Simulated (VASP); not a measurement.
Input of a VASP 6.6.1 run:

The input INCAR:

```
SYSTEM = AlV2N3
PREC = Accurate
ENCUT = 520
EDIFF = 1E-6
ISMEAR = 0
SIGMA = 0.1
LREAL = .False.
LASPH = .True.
NELM = 100
ALGO = Normal
ISIF = 2
LWAVE = .False.
LCHARG = .False.
GGA = PE
NBANDS = 56
```

KPOINTS

```
Automatic mesh
0
Gamma
  12 12 4
  0 0 0
```

POSCAR

```
AlV2N3
1.0
    3.3206781019      0.0000000000      0.0000000000
   -1.6603390510      2.8757915940      0.0000000000
    0.0000000000      0.0000000000     12.7944682969
Al V N
2 4 6
Direct
    0.3333333333      0.6666666667      0.2500000000
    0.6666666667      0.3333333333      0.7500000000
    0.3333333333      0.6666666667      0.9286798785
    0.3333333333      0.6666666667      0.5713201215
    0.6666666667      0.3333333333      0.0713201215
    0.6666666667      0.3333333333      0.4286798785
    0.3333333333      0.6666666667      0.0870889360
    0.3333333333      0.6666666667      0.4129110640
    0.3333333333      0.6666666667      0.7500000000
    0.6666666667      0.3333333333      0.2500000000
    0.6666666667      0.3333333333      0.5870889360
    0.6666666667      0.3333333333      0.9129110640
```

Potentials or basis: VASP PAW PBE potentials, release 64 (Al, V_sv, N).

Launch:

```bash
$ cat potpaw_PBE.64/Al/POTCAR potpaw_PBE.64/V_sv/POTCAR potpaw_PBE.64/N/POTCAR > POTCAR
$ mpirun -np 1 vasp_std > vasp.out
```

(1) Predict the band gap on the k mesh.

(2) Estimate the pressure.

(3) Predict the largest force.

Results:

(1) zero (band 44 reaches 9.85 eV, above the bottom of band 45 at 8.91 eV).

(2) 0.4 GPa.

(3) 0.043 eV/Å.

Caveat: the run has no spin polarisation.

Time and hardware: the PBE single point behind this (12 atoms in its input) took 6.3 min on one MPI rank of Intel Xeon 6975P-C (Granite Rapids). The host was shared, so the time is rough.
